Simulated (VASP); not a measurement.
BaTe:

```
CELL_PARAMETERS angstrom
0.00000 3.53339 3.53339
3.53339 0.00000 3.53339
3.53339 3.53339 0.00000
ATOMIC_POSITIONS crystal
Ba 0.00000 0.00000 0.00000
Te 0.50000 0.50000 0.50000
```

* Program: VASP 6.6.1
* Task: relaxation of cell and atoms
* Functional: PBEsol
* Potentials or basis: VASP PAW PBE potentials, release 64 (Ba_sv, Te)
* Cutoff: 600 eV
* k mesh: 6 × 6 × 6
* Occupations: fermi-dirac, width 0.02 eV
* Spin: no spin polarisation

At the start: pressure -1.2 GPa; volume 44.11 Å³/atom.

Question: How do energy, volume and symmetry change on relaxing?

Answer: Over 3 steps the energy falls by 7.1 meV/atom and the volume is 42.31 Å³/atom (-4.1 %); space group Fm-3m (No. 225, to 0.1 Å) before and after.

The path:
| step | energy change (eV) | largest force (eV/Å) | pressure (GPa) | volume (Å³) |
| --- | --- | --- | --- | --- |
| 1 | 0.0000 | 0.0000 | -1.21 | 88.23 |
| 2 | -0.0137 | 0.0000 | 0.22 | 84.06 |
| 3 | -0.0141 | 0.0000 | 0.00 | 84.62 |

Final structure:
```
Ba Te
1.0
     0.00000    3.48453    3.48453
     3.48453    0.00000    3.48453
     3.48453    3.48453    0.00000
Ba Te
1 1
Direct
  0.00000 0.00000 0.00000
  0.50000 0.50000 0.50000
```

Caveat: the PAW data sets were made with another functional, which shifts forces and pressure a little.

Time and hardware: the PBEsol cell relaxation behind this (2 atoms in its input) needed 54 s of wall time on one MPI rank of AMD EPYC 7R13 (Zen 3). Command: `mpirun -np 1 vasp_std > vasp.out`. The host was shared, so the time is rough.
